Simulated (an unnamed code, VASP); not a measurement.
# C in VASP and in the unnamed code

File INCAR:

```
SYSTEM = C
ALGO = Normal
EDIFF = 1E-6
ENCUT = 520
GGA = PS
ISIF = 2
ISMEAR = 0
LASPH = .True.
LCHARG = .False.
LREAL = .False.
LWAVE = .False.
NBANDS = 16
NELM = 60
PREC = Accurate
SIGMA = 0.15
```

File KPOINTS:

```
k-points
0
Gamma
  18 18 6
  0 0 0
```

Contents of POSCAR:

```
C
1.0
    1.1720581540     -2.0296566851      0.0000000000
    1.1720581540      2.0296566851      0.0000000000
    0.0000000000      0.0000000000      7.3778182888
C
4
Direct
    0.0833216498      0.9166783502      0.7498439858
    0.5833216498      0.4166783502      0.2501560142
    0.9166783502      0.0833216498      0.2501560142
    0.4166783502      0.5833216498      0.7498439858
```

Input for the unnamed code:

```yaml
crystal:
  lattice:
    - [1.172058154, -2.0296566851, 0.0]
    - [1.172058154, 2.0296566851, 0.0]
    - [0.0, 0.0, 7.3778182888]
  atoms:
    - { symbol: C, position: [0.0833216498, 0.9166783502, 0.7498439858] }
    - { symbol: C, position: [0.5833216498, 0.4166783502, 0.2501560142] }
    - { symbol: C, position: [0.9166783502, 0.0833216498, 0.2501560142] }
    - { symbol: C, position: [0.4166783502, 0.5833216498, 0.7498439858] }
basis:
  ecutwfc: 520.0
kpoints:
  mp_grid: { grid: [18, 18, 6] }
hamiltonian:
  xc: pbesol
  pseudopotentials: { kind: paw, paw: { folder: soft_1 } }
scf:
  occupations: { method: gaussian, width: 0.15 }
output:
  forces: true
  stress: true
  eigenvalues: true
```

Change from the starting cell: normal strain along x -0.0467, normal strain along y -0.0467.

Alike in both runs: task single point; functional PBEsol; k mesh 18 × 18 × 6; occupations gaussian, width 0.15 eV; no spin polarisation.

|  | VASP | unnamed code |
| --- | --- | --- |
| version | VASP 6.6.1 | unnamed code |
| potentials or method | VASP PAW PBE potentials, release 64 (C) | scalar-relativistic, plane waves, PAW |
| plane-wave cutoff (eV) | 520 | 520 |
| valence electrons in the cell | 16 | 16 |

```csv
,VASP,unnamed code,unnamed code less VASP
gap on the k mesh at the Fermi level (eV),none,none,-
pressure (GPa),45.6,44.9,-0.75
"traceless stress, the component that is largest in VASP (GPa)",-45.81,-44.97,+0.844
```

VASP's potentials were made for PBE, not for PBEsol, and the unnamed code warns of the same on its side. A gap of «none» marks a metal or a gap that the smearing closes. Both programs put the cell under a high pressure, so it lies far from rest at this level. The functional is the same, so the differences come from potentials, cutoffs and numerics.

How long it took:

|  | VASP | unnamed code |
| --- | --- | --- |
| wall time | not given | 12 s |
| run on | 1 core | 2 threads |
| processor | Intel Xeon Platinum 8488C (Sapphire Rapids) | Arm Neoverse N1 |
| launch command | `mpirun -np 1 vasp_std > vasp.out` | `dft run input.yaml --threads 2 --pin off --max-ram 4096MiB --backend cpu --events-out ev --progress --plain --runs-dir out` |

Each run was timed once on a host shared with other jobs, which can slow it. A run may also have computed things that aren't shown. The unnamed code was a development build.
